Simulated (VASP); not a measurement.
The system is Nb2SiO3.

```
CELL_PARAMETERS angstrom
4.81065 0.00000 0.00000
-2.40532 4.16614 0.00000
0.00000 0.00000 3.72412
ATOMIC_POSITIONS crystal
Nb 0.66667 0.33333 0.00000
Nb 0.33333 0.66667 0.00000
Si 0.00000 0.00000 0.00000
O 0.00000 0.50000 0.50000
O 0.50000 0.50000 0.50000
O 0.50000 0.00000 0.50000
```

The cell was built from a structure type or drawn by symmetry, and may not be a known phase.

```yaml
Program: VASP 6.6.1
Task: relaxation of cell and atoms
Functional: PBE
Potentials_or_basis: VASP PAW PBE potentials, release 64 (Nb_sv, Si, O)
Cutoff: 600 eV
k_mesh: 3 × 3 × 3
Occupations: gaussian, width 0.15 eV
Spin: no spin polarisation
```

At the start: pressure -9.3 GPa; volume 12.44 Å³/atom.

Q: Where does the relaxation end?

A: Over 6 steps the energy falls by 486.8 meV/atom and the volume is 11.99 Å³/atom (-3.6 %); space group P6/mmm (No. 191, to 0.1 Å) before and after.

The path:
| step | energy change (eV) | largest force (eV/Å) | pressure (GPa) | volume (Å³) |
| --- | --- | --- | --- | --- |
| 1 | 0.0000 | 0.0000 | -9.28 | 74.64 |
| 2 | -2.2167 | 0.0000 | 29.94 | 64.99 |
| 3 | -2.7548 | 0.0000 | 11.51 | 68.05 |
| 4 | -2.8287 | 0.0000 | -8.52 | 75.29 |
| 5 | -2.9142 | 0.0000 | -1.02 | 72.10 |
| 6 | -2.9210 | 0.0000 | -0.03 | 71.95 |

Final structure:
```xyz
6
Lattice="5.1834 0.0000 0.0000 -2.5917 4.4889 0.0000 0.0000 0.0000 3.0923" Properties=species:S:1:pos:R:3 pbc="T T T"
Nb    2.5917    1.4963    3.0923
Nb    0.0000    2.9926    0.0000
Si   -2.5917    4.4889    3.0923
O    -1.2958    2.2445    1.5461
O     1.2958    2.2445    1.5461
O     0.0000    4.4889    1.5461
```

Caveat: the k points lie up to 0.68 Å⁻¹ apart in the final cell; a cell axis changed by over 15 % at a fixed basis, so the end point is rough.

Time and hardware: the PBE cell relaxation behind this (6 atoms in its input) took 3.1 min (wall time) on one MPI rank of Intel Xeon 8259CL. Launch command: `mpirun -np 1 vasp_std > vasp.out`. The host was shared with other jobs, which can slow a run.
